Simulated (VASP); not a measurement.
# PdO2F6 (P-1) in VASP: single point with PBE

Aim: the single point of PdO2F6 with PBE.

Everything below comes from runs of VASP 6.6.1. Logs are shortened: lines on timing, memory, paths and dates and some standing lists are left out, and cuts for length are marked.

## (1) The cell of the first run

The typed cell holds 9 atoms: a = 4.914 Å, b = 4.939 Å, c = 4.983 Å, α = 101.33°, β = 90.69°, γ = 102.07°.

## (2) Single point, PBE

Input file INCAR:

```
SYSTEM = PdO2F6
ALGO     = Normal         ! electronic algorithm
EDIFF    = 1E-6           ! SCF threshold, eV
ENCUT    = 700            ! plane-wave cutoff, eV
GGA      = PE             ! functional
GGA_COMPAT= .False.      
ISIF     = 2              ! what is computed and relaxed
ISMEAR   = 0              ! smearing method
LASPH    = .True.         ! aspherical terms in the spheres
LCHARG   = .False.        ! write CHGCAR
LREAL    = .False.        ! projectors in reciprocal space
LWAVE    = .False.        ! write WAVECAR
NBANDS   = 46             ! bands
NELM     = 120            ! most SCF steps
PREC     = Accurate       ! precision mode
SIGMA    = 0.0397         ! smearing width, eV
```

Input file KPOINTS:

```
Automatic mesh
0
Gamma
  4 4 4
  0 0.5 0.5
```

Input file POSCAR:

```
PdO2F6
1.0
    4.9144580000      0.0000000000      0.0000000000
   -1.0329860000      4.8299740000      0.0000000000
   -0.0600900000     -1.0138960000      4.8781290000
F Pd O
6 1 2
Direct
    0.0836000000      0.7671000000      0.6794000000
    0.9164000000      0.2329000000      0.3206000000
    0.3057000000      0.9531000000      0.2026000000
    0.6943000000      0.0469000000      0.7974000000
    0.2282000000      0.3219000000      0.9101000000
    0.7718000000      0.6781000000      0.0899000000
    0.0000000000      0.0000000000      0.0000000000
    0.5392000000      0.4276000000      0.5536000000
    0.4608000000      0.5724000000      0.4464000000
```

Potentials or basis: VASP PAW PBE potentials, release 64 (F, Pd_sv_GW, O).

Run with:

```bash
> cat potpaw_PBE.64/F/POTCAR potpaw_PBE.64/Pd_sv_GW/POTCAR potpaw_PBE.64/O/POTCAR > POTCAR
> mpirun -np 1 vasp_std > vasp.out
```

OUTCAR:

```text
SYSTEM = PdO2F6
   EDIFF = 1E-6
   ENCUT = 700
   GGA = PE
   ISIF = 2
   ISMEAR = 0
   LASPH = .True.
   LREAL = .False.
   NELM = 120
   PREC = Accurate

 ion  position               nearest neighbor table
   1  0.084  0.767  0.679-   7 1.88
   2  0.916  0.233  0.321-   7 1.88
   3  0.306  0.953  0.203-   7 1.88
   4  0.694  0.047  0.797-   7 1.88
   5  0.228  0.322  0.910-   7 1.88
   6  0.772  0.678  0.090-   7 1.88
   7  0.000  0.000  0.000-   3 1.88   4 1.88   5 1.88   6 1.88   1 1.88   2 1.88
   8  0.539  0.428  0.554-   9 1.10
   9  0.461  0.572  0.446-   8 1.10

  LATTYP: Found a triclinic cell.
 ALAT       =     6.1963274387
 B/A-ratio  =     0.7931243222
 C/A-ratio  =     0.8041447321
 COS(alpha) =     0.0120596200
 COS(beta)  =     0.1661660415
 COS(gamma) =     0.6264149270

  Lattice vectors:

 A1 = (   3.8814720000,   4.8299740000,   0.0000000000)
 A2 = (   4.9144580000,   0.0000000000,   0.0000000000)
 A3 = (   0.0600900000,   1.0138960000,  -4.8781290000)

Analysis of symmetry for initial positions (statically):
=====================================================================
 Subroutine PRICEL returns:
 Original cell was already a primitive cell.

 Routine SETGRP: Setting up the symmetry group for a
 triclinic supercell.

 Subroutine GETGRP returns: Found  2 space group operations
 (whereof  2 operations were pure point group operations)
 out of a pool of  2 trial point group operations.

The static configuration has the point symmetry S_2 .

Analysis of symmetry for dynamics (positions and initial velocities):
=====================================================================
 Subroutine PRICEL returns:
 Original cell was already a primitive cell.

 Routine SETGRP: Setting up the symmetry group for a
 triclinic supercell.

 Subroutine GETGRP returns: Found  2 space group operations
 (whereof  2 operations were pure point group operations)
 out of a pool of  2 trial point group operations.

The dynamic configuration has the point symmetry S_2 .

 Subroutine INISYM returns: Found  2 space group operations
 (whereof  2 operations are pure point group operations),
 and found     1 'primitive' translations

----------------------------------------------------------------------------------------

                                     Primitive cell

  volume of cell :     115.7907

  direct lattice vectors                    reciprocal lattice vectors
     4.914458000  0.000000000  0.000000000     0.203481238  0.043518510  0.011551648
    -1.032986000  4.829974000  0.000000000     0.000000000  0.207040452  0.043032377
    -0.060090000 -1.013896000  4.878129000     0.000000000  0.000000000  0.204996629

  length of vectors
     4.914458000  4.939201243  4.982744068     0.208403253  0.211465208  0.204996629

  position of ions in fractional coordinates (direct lattice)
     0.083600000  0.767100000  0.679400000
     0.916400000  0.232900000  0.320600000
     0.305700000  0.953100000  0.202600000
     0.694300000  0.046900000  0.797400000
     0.228200000  0.321900000  0.910100000
     0.771800000  0.678100000  0.089900000
     0.000000000  0.000000000  0.000000000
     0.539200000  0.427600000  0.553600000
     0.460800000  0.572400000  0.446400000

  ion indices of the primitive-cell ions
   primitive index   ion index
                 1           1
                 2           2
                 3           3
                 4           4
                 5           5
                 6           6
                 7           7
                 8           8
                 9           9

----------------------------------------------------------------------------------------

 KPOINTS: Automatic mesh

Automatic generation of k-mesh.
 Grid dimensions read from file:
 generate k-points for:    4    4    4

 Generating k-lattice:

  Cartesian coordinates                     Fractional coordinates (reciprocal lattice)
     0.050870310  0.010879627  0.002887912     0.250000000 -0.000000000  0.000000000
     0.000000000  0.051760113  0.010758094     0.000000000  0.250000000  0.000000000
     0.000000000  0.000000000  0.051249157     0.000000000  0.000000000  0.250000000

  Length of vectors
     0.052100813  0.052866302  0.051249157

  Shift w.r.t. Gamma in fractional coordinates (k-lattice)
     0.000000000  0.500000000  0.500000000

 Subroutine IBZKPT returns following result:
 ===========================================

 Found     32 irreducible k-points:

 Following reciprocal coordinates:
            Coordinates               Weight
  0.000000  0.125000  0.125000      2.000000
  0.250000  0.125000  0.125000      2.000000
  0.500000  0.125000  0.125000      2.000000
 -0.250000  0.125000  0.125000      2.000000
  0.000000  0.375000  0.125000      2.000000
  0.250000  0.375000  0.125000      2.000000
[... 16 lines left out ...]
  0.500000  0.375000  0.375000      2.000000
 -0.250000  0.375000  0.375000      2.000000
 [... further k-points ...]
   k-points           NKPTS =     32   k-points in BZ     NKDIM =     32   number of bands    NBANDS=     46
   number of dos      NEDOS =    301   number of ions     NIONS =      9
   total plane-waves  NPLWV =  96768
   dimension x,y,z NGX =    42 NGY =   48 NGZ =   48
   dimension x,y,z NGXF=    84 NGYF=   96 NGZF=   96
   ions per type =               6   1   2
   NGX,Y,Z   is equivalent  to a cutoff of  14.21, 16.16, 16.01 a.u.
   NGXF,Y,Z  is equivalent  to a cutoff of  28.42, 32.31, 32.03 a.u.
 SYSTEM =  PdO2F6
   PREC   = accura    normal or accurate (medium, high low for compatibility)
   ISTART =      0    job   : 0-new  1-cont  2-samecut
   ICHARG =      2    charge: 1-file 2-atom 10-const
   ISPIN  =      1    spin polarized calculation?
   LNONCOLLINEAR =      F non collinear calculations
   LSORBIT =      F    spin-orbit coupling
   LASPH  =      T    aspherical Exc in radial PAW
   ENCUT  =  700.0 eV  51.45 Ry    7.17 a.u.  10.60 10.66 10.75*2*pi/ulx,y,z
   NELM   =    120;   NELMIN=  2; NELMDL= -5     # of ELM steps
   EDIFF  = 0.1E-05   stopping-criterion for ELM
   LREAL  =      F    real-space projection
   EDIFFG = 0.1E-04   stopping-criterion for IOM
   NSW    =      0    number of steps for IOM
   IBRION =     -1    ionic relax: 0-MD 1-quasi-New 2-CG
   NFREE  =      0    steps in history (QN), initial steepest desc. (CG)
   ISIF   =      2    stress and relaxation
   ISYM   =      2    0-nonsym 1-usesym 2-fastsym
   POTIM  = 0.5000    time-step for ionic-motion
   TEBEG  =    0.0;   TEEND  =   0.0 temperature during run
   PSTRESS=    0.0 pullay stress
   NELECT =      72.0000    total number of electrons
   NUPDOWN=      -1.0000    fix difference up-down
   EMIN   =  10.00;   EMAX   =-10.00  energy-range for DOS
   EFERMI =   0.00;   METHOD = LEGACY
   ISMEAR =     0;   SIGMA  =   0.04  broadening in eV -4-tet -1-fermi 0-gaus
   EFERMI_NEDOS =   21; number of points for ismear=-14 and -15
   IALGO  =     38    algorithm
   IMIX   =      4    mixing-type and parameters
     AMIX     =   0.40;   BMIX     =  1.00
     AMIX_MAG =   1.60;   BMIX_MAG =  1.00
  volume/ion in A,a.u.               =      12.87        86.82
  Fermi-wavevector in a.u.,A,eV,Ry     =   1.397315  2.640543 26.565242  1.952490
  Thomas-Fermi vector in A             =   2.520584
   LORBIT       =      0    0 simple, 1 ext, 2 COOP (PROOUT), +10 PAW based schemes
   GGA     = PE    functional components
   LHFCALC =     F    Hartree Fock is set to
   AEXX    =    0.0000 exact exchange contribution
   IVDW    =     0    specifies the selected vdW correction
   LEPSILON=     F    determine dielectric tensor
   LRPA    =     F    only Hartree local field effects (RPA)
 non-spin polarized calculation
 Gauss-broadening in eV      SIGMA  =   0.04
  energy-cutoff  :      700.00
  volume of cell :      115.79
 maximum number of plane-waves:      4893
   NGX = 21   NGY = 21   NGZ = 21

 number of electron      72.0000001 magnetization

 Free energy of the ion-electron system (eV)
  ---------------------------------------------------
  ext. energy  EPLUGINS =         0.00000000
  ---------------------------------------------------
  free energy    TOTEN  =       -30.74831615 eV

  energy without entropy =      -30.73864128  energy(sigma->0) =      -30.74347871

 E-fermi :  -1.6121     XC(G=0):  -9.2758

 val. band max:       -1.6165118369   @ k =   0.0000   0.3750   0.1250
 cond. band min:      -1.6046251238   @ k =  -0.2500   0.3750   0.3750
 fundamental gap:      0.0118867131
 Fermi energy:        -1.6120991299

 k-point     1 :       0.0000    0.1250    0.1250
  band No.  band energies     occupation
      1     -87.8068      2.00000
      2     -53.4855      2.00000
      3     -53.4090      2.00000
      4     -53.3790      2.00000
      5     -32.8360      2.00000
      6     -23.1837      2.00000
[... 38 lines left out ...]
     45      12.8677      0.00000
     46      13.0818      0.00000

 k-point     2 :       0.2500    0.1250    0.1250
  band No.  band energies     occupation
      1     -87.8068      2.00000
      2     -53.4855      2.00000
      3     -53.4090      2.00000
      4     -53.3790      2.00000
      5     -32.8357      2.00000
      6     -23.1338      2.00000
[... 38 lines left out ...]
     45      12.6693      0.00000
     46      13.3382      0.00000

 k-point     3 :       0.5000    0.1250    0.1250
  band No.  band energies     occupation
      1     -87.8068      2.00000
      2     -53.4855      2.00000
      3     -53.4090      2.00000
      4     -53.3790      2.00000
      5     -32.8354      2.00000
      6     -23.0974      2.00000
[... 1018 lines left out ...]
     45      11.4672      0.00000
     46      11.9218      0.00000

 k-point    24 :      -0.2500    0.3750    0.3750
  band No.  band energies     occupation
      1     -87.8068      2.00000
      2     -53.4856      2.00000
      3     -53.4090      2.00000
      4     -53.3790      2.00000
      5     -32.8350      2.00000
      6     -23.0439      2.00000
[... 38 lines left out ...]
     45      12.3075      0.00000
     46      12.8810      0.00000

 [... further k-points ...]

------------------------ aborting loop because EDIFF is reached ----------------------------------------

  FORCE on cell =-STRESS in cart. coord.  units (eV):
  Direction    XX          YY          ZZ          XY          YZ          ZX
  --------------------------------------------------------------------------------------
  -------------------------------------------------------------------------------------
  Total        4.0163485      7.9098192      3.3720739     -3.7540800     -3.4278509      2.2363366
  in kB       55.5735671    109.4468925     46.6588432    -51.9446004    -47.4306202     30.9438292
  external PRESSURE =      70.5597676 kB  Pullay stress =       0.0000000 kB

 VOLUME and BASIS-vectors are now :
 -----------------------------------------------------------------------------
  energy-cutoff  :      700.00
  volume of cell :      115.79
      direct lattice vectors                 reciprocal lattice vectors
     4.914458000  0.000000000  0.000000000     0.203481238  0.043518510  0.011551648
    -1.032986000  4.829974000  0.000000000     0.000000000  0.207040452  0.043032377
    -0.060090000 -1.013896000  4.878129000     0.000000000  0.000000000  0.204996629

 POSITION                                       TOTAL-FORCE (eV/Angst)
 -----------------------------------------------------------------------------------
     -0.42238      3.01623      3.31420         0.191579     -0.245424     -0.490890
      4.24376      0.79985      1.56393        -0.191579      0.245424      0.490890
      0.50564      4.39803      0.98831         0.419982     -0.074975      0.227393
      3.31575     -0.58195      3.88982        -0.419982      0.074975     -0.227393
      0.73427      0.63202      4.43959         0.279454      0.562039     -0.121537
      3.08711      3.18406      0.43854        -0.279454     -0.562039      0.121537
      0.00000      0.00000      0.00000        -0.000000      0.000000      0.000000
      2.17491      1.50400      2.70053         3.898623     -6.322147      3.754710
      1.64648      2.31207      2.17760        -3.898623      6.322147     -3.754710
 -----------------------------------------------------------------------------------
    total drift:                                0.000000      0.000000      0.000000

  FREE ENERGIE OF THE ION-ELECTRON SYSTEM (eV)
  ---------------------------------------------------
  free  energy   TOTEN  =       -30.7483161503 eV

  energy  without entropy=      -30.7386412782  energy(sigma->0) =      -30.74347871
```

It took 7.8 min on 1 thread of Intel Xeon Platinum 8259CL at 2.50GHz (Skylake/Cascade Lake), shared host; peak memory 0.47 GiB.

Results:

- Free energy: -30.7483 eV
- Pressure: 7.1 GPa
- Largest force: 8.323 eV/Å
- Band gap on the k mesh: 0.01 eV (least direct gap 0.02 eV)

Forces in eV/Å, atoms in the order of the input:
```
F    0.192 -0.245 -0.491
F   -0.192  0.245  0.491
F    0.420 -0.075  0.227
F   -0.420  0.075 -0.227
F    0.279  0.562 -0.122
F   -0.279 -0.562  0.122
Pd   0.000  0.000  0.000
O    3.899 -6.322  3.755
O   -3.899  6.322 -3.755
```

Stress tensor (GPa, compression positive):
```
 5.56 -5.19  3.09
-5.19 10.94 -4.74
 3.09 -4.74  4.67
```

Levels at points of the mesh, in eV from the valence-band top:
| k point | band 33 | band 34 | band 35 | band 36 | band 37 | band 38 | band 39 | band 40 |
| --- | --- | --- | --- | --- | --- | --- | --- | --- |
| (0.00, 0.12, 0.12) | -1.01 | -0.49 | -0.36 | -0.07 | 0.06 | 0.22 | 2.64 | 2.67 |

Caveat: the standard files for N, O and F lose accuracy on very short bonds; the stress differs along the axes, from 5 to 11 GPa; a shifted mesh leaves out Γ, where band edges can lie; forces of over 1 eV/Å act on the atoms, so gaps and moduli don't describe the material at rest. A k mesh can miss the band edges.
